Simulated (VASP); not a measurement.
# Mo: single point with LDA

The system is Mo.

```
Mo
1.0
    -1.88790    1.88775    1.30364
     1.88775   -1.88790    1.30364
     3.11057    3.11057   -1.30392
Mo
2
Cartesian
  -1.8878 1.8876 1.3036
  0.6112 2.4992 0.6517
```

- Program: VASP 6.6.1
- Task: single point
- Functional: LDA
- Potentials or basis: VASP PAW LDA potentials, release 64 (Mo_sv)
- Cutoff: 520 eV
- k mesh: 13 × 13 × 9
- Occupations: fermi-dirac, width 0.1 eV
- Spin: no spin polarisation
- Dipole correction: no
- Further INCAR settings: ALGO = Normal; EDIFF = 1e-07; NBANDS = 21; ISYM = 0

```yaml
Pressure: 1.2 GPa
Band_gap_on_the_k_mesh: zero (bands 14 and 15 overlap by 1.83 eV)
```

Stress tensor (GPa, compression positive):
```
1.14 0.08 0.00
0.08 1.14 0.00
0.00 0.00 1.19
```

Levels at points of the mesh, in eV from the Fermi level:
```csv
k point,band 11,band 12,band 13,band 14,band 15,band 16,band 17,band 18
"(0.00, 0.00, 0.00)",-2.57,-2.34,-1.23,0.42,0.88,0.94,2.20,2.30
```

It took 9.4 min on 1 thread of Intel Xeon 8259CL, with other jobs on the host, peak memory 0.45 GiB.
